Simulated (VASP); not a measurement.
# Sr (Fm-3m) in VASP: notebook, part 3 of 3

VASP 6.6.1.

### 5 Relaxation of cell and atoms, PBE

This run uses another cell than the first one, of 53.95 Å³/atom, 0.986 times its volume.

Contents of INCAR:

```
PREC = Accurate
ENCUT = 600
EDIFF = 1E-7
ISMEAR = 0
SIGMA = 0.1
LREAL = False
LASPH = True
NELM = 80
ALGO = Normal
ISIF = 3
LWAVE = False
LCHARG = False
GGA = PE
IBRION = 2
NSW = 80
EDIFFG = -0.01
```

Contents of KPOINTS:

```
regular mesh
0
Gamma
  12 12 12
```

Contents of POSCAR:

```
Sr
1.0
    0.0000000000      2.9990358609      2.9990358609
    2.9990358609      0.0000000000      2.9990358609
    2.9990358609      2.9990358609      0.0000000000
Sr
1
Direct
    0.0000000000      0.0000000000      0.0000000000
```

Potentials or basis: VASP PAW PBE potentials, release 64 (Sr_sv).

Command:

```sh
cat potpaw_PBE.64/Sr_sv/POTCAR > POTCAR
mpirun -np 1 vasp_std > vasp.out
```

OUTCAR:

```text
PREC = Accurate
   ENCUT = 600
   EDIFF = 1E-7
   ISMEAR = 0
   LREAL = False
   LASPH = True
   NELM = 80
   ISIF = 3
   GGA = PE
   IBRION = 2
   NSW = 80
   EDIFFG = -0.01

 ion  position               nearest neighbor table
   1  0.000  0.000  0.000-

  LATTYP: Found a face centered cubic cell.
 ALAT       =     5.9980717218

  Lattice vectors:

 A1 = (   0.0000000000,   2.9990358609,   2.9990358609)
 A2 = (   2.9990358609,   0.0000000000,   2.9990358609)
 A3 = (   2.9990358609,   2.9990358609,   0.0000000000)

Analysis of symmetry for initial positions (statically):
=====================================================================
 Subroutine PRICEL returns:
 Original cell was already a primitive cell.

 Routine SETGRP: Setting up the symmetry group for a
 face centered cubic supercell.

 Subroutine GETGRP returns: Found 48 space group operations
 (whereof 48 operations were pure point group operations)
 out of a pool of 48 trial point group operations.

The static configuration has the point symmetry O_h .

Analysis of symmetry for dynamics (positions and initial velocities):
=====================================================================
 Subroutine PRICEL returns:
 Original cell was already a primitive cell.

 Routine SETGRP: Setting up the symmetry group for a
 face centered cubic supercell.

 Subroutine GETGRP returns: Found 48 space group operations
 (whereof 48 operations were pure point group operations)
 out of a pool of 48 trial point group operations.

The dynamic configuration has the point symmetry O_h .

 Subroutine INISYM returns: Found 48 space group operations
 (whereof 48 operations are pure point group operations),
 and found     1 'primitive' translations

----------------------------------------------------------------------------------------

                                     Primitive cell

  volume of cell :      53.9480

  direct lattice vectors                    reciprocal lattice vectors
     0.000000000  2.999035861  2.999035861    -0.166720247  0.166720247  0.166720247
     2.999035861  0.000000000  2.999035861     0.166720247 -0.166720247  0.166720247
     2.999035861  2.999035861  0.000000000     0.166720247  0.166720247 -0.166720247

  length of vectors
     4.241277189  4.241277189  4.241277189     0.288767939  0.288767939  0.288767939

  position of ions in fractional coordinates (direct lattice)
     0.000000000  0.000000000  0.000000000

  ion indices of the primitive-cell ions
   primitive index   ion index
                 1           1

----------------------------------------------------------------------------------------

 KPOINTS: regular mesh

Automatic generation of k-mesh.
 Grid dimensions read from file:
 generate k-points for:   12   12   12

 Generating k-lattice:

  Cartesian coordinates                     Fractional coordinates (reciprocal lattice)
    -0.013893354  0.013893354  0.013893354     0.083333333  0.000000000  0.000000000
     0.013893354 -0.013893354  0.013893354     0.000000000  0.083333333  0.000000000
     0.013893354  0.013893354 -0.013893354     0.000000000  0.000000000  0.083333333

  Length of vectors
     0.024063995  0.024063995  0.024063995

[... 36 lines left out ...]
   number of dos      NEDOS =    301   number of ions     NIONS =      1
   total plane-waves  NPLWV =  46656
   dimension x,y,z NGX =    36 NGY =   36 NGZ =   36
   dimension x,y,z NGXF=    72 NGYF=   72 NGZF=   72
   ions per type =               1
   NGX,Y,Z   is equivalent  to a cutoff of  14.11, 14.11, 14.11 a.u.
   NGXF,Y,Z  is equivalent  to a cutoff of  28.22, 28.22, 28.22 a.u.
 SYSTEM =  unknown system
   PREC   = accura    normal or accurate (medium, high low for compatibility)
   ISTART =      0    job   : 0-new  1-cont  2-samecut
   ICHARG =      2    charge: 1-file 2-atom 10-const
   ISPIN  =      1    spin polarized calculation?
   LNONCOLLINEAR =      F non collinear calculations
   LSORBIT =      F    spin-orbit coupling
   LASPH  =      T    aspherical Exc in radial PAW
   ENCUT  =  600.0 eV  44.10 Ry    6.64 a.u.   8.47  8.47  8.47*2*pi/ulx,y,z
   NELM   =     80;   NELMIN=  2; NELMDL= -5     # of ELM steps
   EDIFF  = 0.1E-06   stopping-criterion for ELM
   LREAL  =      F    real-space projection
   EDIFFG = -.1E-01   stopping-criterion for IOM
   NSW    =     80    number of steps for IOM
   IBRION =      2    ionic relax: 0-MD 1-quasi-New 2-CG
   NFREE  =      1    steps in history (QN), initial steepest desc. (CG)
   ISIF   =      3    stress and relaxation
   ISYM   =      2    0-nonsym 1-usesym 2-fastsym
   POTIM  = 0.5000    time-step for ionic-motion
   TEBEG  =    0.0;   TEEND  =   0.0 temperature during run
   PSTRESS=    0.0 pullay stress
   NELECT =      10.0000    total number of electrons
   NUPDOWN=      -1.0000    fix difference up-down
   EMIN   =  10.00;   EMAX   =-10.00  energy-range for DOS
   EFERMI =   0.00;   METHOD = LEGACY
   ISMEAR =     0;   SIGMA  =   0.10  broadening in eV -4-tet -1-fermi 0-gaus
   EFERMI_NEDOS =   21; number of points for ismear=-14 and -15
   IALGO  =     38    algorithm
   IMIX   =      4    mixing-type and parameters
     AMIX     =   0.40;   BMIX     =  1.00
     AMIX_MAG =   1.60;   BMIX_MAG =  1.00
  volume/ion in A,a.u.               =      53.95       364.06
  Fermi-wavevector in a.u.,A,eV,Ry     =   0.933433  1.763933 11.854719  0.871297
  Thomas-Fermi vector in A             =   2.060134
   LORBIT       =      0    0 simple, 1 ext, 2 COOP (PROOUT), +10 PAW based schemes
   GGA     = PE    functional components
   LHFCALC =     F    Hartree Fock is set to
   AEXX    =    0.0000 exact exchange contribution
   IVDW    =     0    specifies the selected vdW correction
   LEPSILON=     F    determine dielectric tensor
   LRPA    =     F    only Hartree local field effects (RPA)
 conjugate gradient relaxation of ions
 non-spin polarized calculation
 Gauss-broadening in eV      SIGMA  =   0.10
  energy-cutoff  :      600.00
  volume of cell :       53.95
 maximum number of plane-waves:      1828
 NGX is ok and might be reduce to    36
   NGX = 17   NGY = 17   NGZ = 17

--------------------------------------- Ionic step        1  -------------------------------------------

 number of electron      10.0000000 magnetization

 Free energy of the ion-electron system (eV)
  ---------------------------------------------------
  ext. energy  EPLUGINS =         0.00000000
  ---------------------------------------------------
  free energy    TOTEN  =        -1.63961547 eV

  energy without entropy =       -1.63258902  energy(sigma->0) =       -1.63610224

------------------------ aborting loop because EDIFF is reached ----------------------------------------

  FORCE on cell =-STRESS in cart. coord.  units (eV):
  Direction    XX          YY          ZZ          XY          YZ          ZX
  --------------------------------------------------------------------------------------
  -------------------------------------------------------------------------------------
  Total        0.0615325      0.0615325      0.0615325     -0.0000000     -0.0000000      0.0000000
  in kB        1.8274280      1.8274280      1.8274280     -0.0000000     -0.0000000      0.0000000
  external PRESSURE =       1.8274280 kB  Pullay stress =       0.0000000 kB
[... 57 lines left out ...]
--------------------------------------- Ionic step        3  -------------------------------------------

 number of electron      10.0000000 magnetization

 Free energy of the ion-electron system (eV)
  ---------------------------------------------------
  ext. energy  EPLUGINS =         0.00000000
  ---------------------------------------------------
  free energy    TOTEN  =        -1.64008268 eV

  energy without entropy =       -1.63259822  energy(sigma->0) =       -1.63634045

 E-fermi :   1.5936     XC(G=0):  -7.3590

 val. band max:        1.5853201317   @ k =  -0.3333   0.3333   0.1667
 cond. band min:       1.6026536049   @ k =  -0.4167   0.2500   0.0000
 fundamental gap:      0.0173334732
 Fermi energy:         1.5935852341

 k-point     1 :       0.0000    0.0000    0.0000
  band No.  band energies     occupation
      1     -35.0179      2.00000
      2     -16.9054      2.00000
      3     -16.9054      2.00000
      4     -16.9054      2.00000
      5      -2.0554      2.00000
      6       3.9416      0.00000
      7       3.9416      0.00000
      8       3.9416      0.00000
      9       5.4122      0.00000
[... 265 lines left out ...]
 k-point    24 :      -0.4167    0.1667    0.0000
  band No.  band energies     occupation
      1     -35.0024      2.00000
      2     -17.0845      2.00000
      3     -16.9682      2.00000
      4     -16.9398      2.00000
      5       0.8262      2.00000
      6       1.6855      0.19388
      7       3.1888      0.00000
      8       4.1065      0.00000
      9       6.1545      0.00000

 [... further k-points ...]
[... 5 lines left out ...]
  --------------------------------------------------------------------------------------
  -------------------------------------------------------------------------------------
  Total       -0.0028491     -0.0028491     -0.0028491      0.0000000      0.0000000      0.0000000
  in kB       -0.0832591     -0.0832591     -0.0832591      0.0000000      0.0000000      0.0000000
  external PRESSURE =      -0.0832591 kB  Pullay stress =       0.0000000 kB
[... 16 lines left out ...]
  FREE ENERGIE OF THE ION-ELECTRON SYSTEM (eV)
  ---------------------------------------------------
  free  energy   TOTEN  =        -1.6400826767 eV

  energy  without entropy=       -1.6325982194  energy(sigma->0) =       -1.63634045

 reached required accuracy - stopping structural energy minimisation
```

OSZICAR:

```text
N       E                     dE             d eps       ncg     rms          rms(c)
DAV:   1     0.420307344385E+02    0.42031E+02   -0.53167E+03  1296   0.107E+03
DAV:   2     0.153370163050E+00   -0.41877E+02   -0.41365E+02  1435   0.177E+02
[... 28 lines left out ...]
DAV:   4    -0.164002204963E+01   -0.94644E-04   -0.16684E-04  2401   0.885E-02    0.835E-02
DAV:   5    -0.164008171027E+01   -0.59661E-04   -0.33629E-04  1977   0.111E-01    0.191E-02
DAV:   6    -0.164008286486E+01   -0.11546E-05   -0.24582E-06  1853   0.113E-02    0.736E-03
DAV:   7    -0.164008218168E+01    0.68319E-06   -0.80397E-07  2283   0.780E-03    0.215E-03
DAV:   8    -0.164008258646E+01   -0.40479E-06   -0.13013E-07  1051   0.245E-03    0.129E-03
DAV:   9    -0.164008267668E+01   -0.90213E-07   -0.24505E-08   696   0.159E-03
   3 F= -.16400827E+01 E0= -.16363404E+01  d E =-.467204E-03
```

It took 53 s on 1 thread of Intel Xeon 6975P-C (Granite Rapids), shared host; peak memory 0.22 GiB.

What came out:

```yaml
Free_energy: -1.6401 eV
Relaxed_volume: 54.83 Å³/atom
Relaxed_cell: a = 4.264 Å, b = 4.264 Å, c = 4.264 Å, α = 60.00°, β = 60.00°, γ = 60.00°
Space_group_after_relaxing_to_0.05_Å: Fm-3m (No. 225)
Energy_gained_by_relaxing: 0.5 meV/atom
Ionic_steps: 3
Pressure_after_relaxing: 0.0 GPa
Band_gap_on_the_k_mesh: zero (band 5 reaches 1.66 eV, above the bottom of band 6 at 1.60 eV)
```

Step by step:
| step | energy change (eV) | largest force (eV/Å) | pressure (GPa) | volume (Å³) |
| --- | --- | --- | --- | --- |
| 1 | 0.0000 | 0.0000 | 0.18 | 53.95 |
| 2 | -0.0004 | 0.0000 | 0.08 | 54.43 |
| 3 | -0.0005 | 0.0000 | -0.01 | 54.83 |

Final structure:
```xyz
1
Lattice="0.0000 3.0152 3.0152 3.0152 0.0000 3.0152 3.0152 3.0152 0.0000" Properties=species:S:1:pos:R:3 pbc="T T T"
Sr    0.0000    0.0000    0.0000
```

### 6 Single point, PBE

This run uses another cell than the first one, of 27.75 Å³/atom, 0.507 times its volume.

Contents of INCAR:

```
PREC     = Accurate       # precision mode
ENCUT    = 500            # plane-wave cutoff, eV
EDIFF    = 1E-6           # SCF threshold, eV
ISMEAR   = 0              # smearing method
SIGMA    = 0.1            # smearing width, eV
LREAL    = F              # projectors in reciprocal space
LASPH    = T              # aspherical terms in the spheres
NELM     = 120            # most SCF steps
ALGO     = Normal         # electronic algorithm
ISIF     = 2              # what is computed and relaxed
LWAVE    = F              # write WAVECAR
LCHARG   = F              # write CHGCAR
GGA      = PE             # functional
NBANDS   = 11             # bands
GGA_COMPAT= F
```

Contents of KPOINTS:

```
regular mesh
0
Gamma
  6 6 6
```

Contents of POSCAR:

```
Sr
1.0
    0.0000000000      2.4028093851      2.4028093851
    2.4028093851      0.0000000000      2.4028093851
    2.4028093851      2.4028093851      0.0000000000
Sr
1
Direct
    0.0000000000      0.0000000000      0.0000000000
```

Potentials or basis: VASP PAW PBE potentials, release 64 (Sr_sv).

Command:

```sh
cat potpaw_PBE.64/Sr_sv/POTCAR > POTCAR
mpirun -np 1 vasp_std > vasp.out
```

Run time: 5.8 s. Hardware: 1 thread of Intel Xeon Platinum 8488C (Sapphire Rapids), shared host; peak memory 0.16 GiB.

The run converged. Its results:

```yaml
Free_energy: -0.4294 eV
Pressure: 21.8 GPa
Band_gap_on_the_k_mesh: zero (band 5 reaches 4.59 eV, above the bottom of band 6 at 3.94 eV)
```

Levels at points of the mesh, in eV from the Fermi level:
| k point | band 2 | band 3 | band 4 | band 5 | band 6 | band 7 | band 8 | band 9 |
| --- | --- | --- | --- | --- | --- | --- | --- | --- |
| (0.00, 0.00, 0.00) | -16.93 | -16.93 | -16.93 | -4.09 | 3.08 | 3.08 | 3.08 | 6.06 |
| (0.50, 0.00, 0.00) | -18.59 | -17.13 | -17.13 | -1.48 | 2.41 | 2.74 | 2.74 | 8.28 |
| (0.50, 0.50, 0.00) | -18.45 | -17.50 | -17.50 | -1.78 | -0.61 | 4.40 | 8.34 | 8.98 |

Caveat: the k points lie up to 0.38 Å⁻¹ apart.

### 7 Summary

| task | cell | k mesh | cutoff (eV) | gap on the mesh (eV) | pressure (GPa) |
| --- | --- | --- | --- | --- | --- |
| single point | a = 4.261 Å, angles 60.0°, 1 atom | 12 × 12 × 12 | 520 | none | 0.0 |
| relaxation of cell and atoms | relaxed from a = 4.241 Å, angles 60.0°, 1 atom | 12 × 12 × 12 | 600 | none | 0.0 |
| single point | a = 3.398 Å, angles 60.0°, 1 atom | 6 × 6 × 6 | 500 | none | 21.8 |

Alike in all rows: level PBE; potentials or basis VASP PAW PBE potentials, release 64 (Sr_sv); no spin polarisation; smearing gaussian 0.1 eV.

Caveats: some runs use coarse meshes.

Total energies depend on the potentials used, so only differences within one code and one set of settings carry meaning.
